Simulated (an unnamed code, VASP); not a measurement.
**Two plane-wave programs on GaP**

Contents of INCAR:

```
PREC = Accurate
ENCUT = 500
EDIFF = 1E-6
ISMEAR = -1
SIGMA = 0.02
LREAL = F
LASPH = T
NELM = 120
ALGO = Normal
ISIF = 2
LWAVE = F
LCHARG = F
GGA = PE
NBANDS = 16
GGA_COMPAT = F
```

File KPOINTS:

```
regular mesh
0
Gamma
  8 8 8
```

File POSCAR:

```
GaP
1.0
    0.0526952480      2.7235865497      2.7235865497
    2.7235865497      0.0526952480      2.7235865497
    2.7235865497      2.7235865497      0.0526952480
Ga P
1 1
Direct
    0.0013733777      0.0013733777      0.0013733777
    0.2486266223      0.2486266223      0.2486266223
```

Input for the unnamed code:

```yaml
crystal:
  lattice:
    - [0.052695248, 2.7235865497, 2.7235865497]
    - [2.7235865497, 0.052695248, 2.7235865497]
    - [2.7235865497, 2.7235865497, 0.052695248]
  atoms:
    - { symbol: Ga, position: [0.0013733777, 0.0013733777, 0.0013733777] }
    - { symbol: P, position: [0.2486266223, 0.2486266223, 0.2486266223] }
kpoints:
  mp_grid: { grid: [8, 8, 8] }
  band_path:
    path:
      - [0.0, 0.0, 0.0]
      - [-0.5, -0.5, 0.0]
      - [-0.375, -0.375, 0.25]
      - [-0.375, 0.0, 0.375]
      - [0.0, 0.0, 0.5]
      - [-0.5, -0.25, 0.25]
      - [0.0, 0.447917, 0.447917]
    npoints: 1
hamiltonian:
  xc: pbe
scf:
  occupations: { method: fermi_dirac, width: 0.02 }
  n_extra_bands: 4
output:
  forces: true
  stress: true
  eigenvalues: true
  write_density: true
  write_potential: true
  elf: true
  volumetric_format: npy
```

Change from the starting cell: epitaxial_111 strain -2.0%.

Alike in both runs: task single point; functional PBE; k mesh 8 × 8 × 8; occupations fermi-dirac, width 0.02 eV; no spin polarisation.

|  | VASP | unnamed code |
| --- | --- | --- |
| version | VASP 6.6.1 | unnamed code |
| potentials or method | VASP PAW PBE potentials, release 64 (Ga_d, P) | plane waves, PAW |
| plane-wave cutoff (eV) | 500 | 420 |
| valence electrons in the cell | 18 | 18 |

The unnamed code gave:

| Item | Value |
| --- | --- |
| gap on the k mesh at the Fermi level (eV) | 1.41 |
| pressure (GPa) | 5.5 |
| traceless stress, the component that is largest in VASP (GPa) | -1.41 |
| rms of the force components (eV/Å) | 0.010 |

Question: Estimate VASP's values.

Answer: gap on the k mesh at the Fermi level (eV): 1.41; pressure (GPa): 5.4; traceless stress, the component that is largest in VASP (GPa): -1.40; rms of the force components (eV/Å): 0.008.

Atom by atom the forces differ by 0.002 eV/Å (rms over components). The functional is the same, so the differences come from potentials, cutoffs and numerics.

Cost of the runs:

|  | unnamed code | VASP |
| --- | --- | --- |
| wall time | 1.9 s | not given |
| run on | 2 threads | 1 core |
| processor | AMD EPYC 7R13 (Zen 3) | AMD EPYC 9R45 (Zen 5) |
| launch command | `dft run input.yaml --threads 2 --pin off --max-ram 29491MiB --backend cpu --events-out ev --progress --plain --runs-dir out` | `mpirun -np 1 vasp_std > vasp.out` |

Each run was timed once on a shared host, so it is rough. A run may also have computed things that aren't shown. The unnamed code was a development build. These times show the scale of the cost.
